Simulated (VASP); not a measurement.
Set up this calculation in VASP 6.6.1, as the native input.

- Task: single point
- Functional: LDA
- Potentials or basis: VASP PAW LDA potentials, release 64 (W_sv, S)
- Cutoff: 520 eV
- k mesh: 12 × 12 × 2
- Occupations: gaussian, width 0.05 eV
- Spin: no spin polarisation
- Dipole correction: no
- Further INCAR settings: ALGO = Normal; EDIFF = 1e-06; NBANDS = 35

The structure of WS2 lies in POSCAR:

```
WS2
1.0
    3.0482563621      0.0000000000      0.0000000000
   -1.5241281810      2.6398674468      0.0000000000
    0.0000000000      0.0000000000     22.7590098241
W S
2 4
Direct
    0.3333333333      0.6666666667      0.6302757360
    0.6666666667      0.3333333333      0.3697242640
    0.3333333333      0.6666666667      0.3028928957
    0.6666666667      0.3333333333      0.5633280735
    0.3333333333      0.6666666667      0.4366719265
    0.6666666667      0.3333333333      0.6971071043
```

These files were run (other wordings do the same):

INCAR

```
PREC     = Accurate       # precision mode
ENCUT    = 520            # plane-wave cutoff, eV
EDIFF    = 1E-6           # SCF threshold, eV
ISMEAR   = 0              # smearing method
SIGMA    = 0.05           # smearing width, eV
LREAL    = False          # projectors in reciprocal space
LASPH    = True           # aspherical terms in the spheres
NELM     = 100            # most SCF steps
ALGO     = Normal         # electronic algorithm
ISIF     = 2              # what is computed and relaxed
LWAVE    = False          # write WAVECAR
LCHARG   = False          # write CHGCAR
NBANDS   = 35             # bands
```

KPOINTS

```
Automatic mesh
0
Gamma
  12 12 2
```

Potentials or basis: VASP PAW LDA potentials, release 64 (W_sv, S).

The run is started by

```sh
$ cat potpaw_LDA.64/W_sv/POTCAR potpaw_LDA.64/S/POTCAR > POTCAR
$ mpirun -np 1 vasp_std > vasp.out
```

Results of the run:

```yaml
Largest_force: 1.659 eV/Å
Band_gap_on_the_k_mesh: 1.33 eV (least direct gap 2.14 eV)
```

Caveat: there is no dipole correction, which matters where the two faces differ; spin-orbit coupling is left out, which moves the levels of the heavy elements.

It took 4.8 min on 1 thread of Intel Xeon 8481C, on a shared host, peak memory 0.36 GiB.
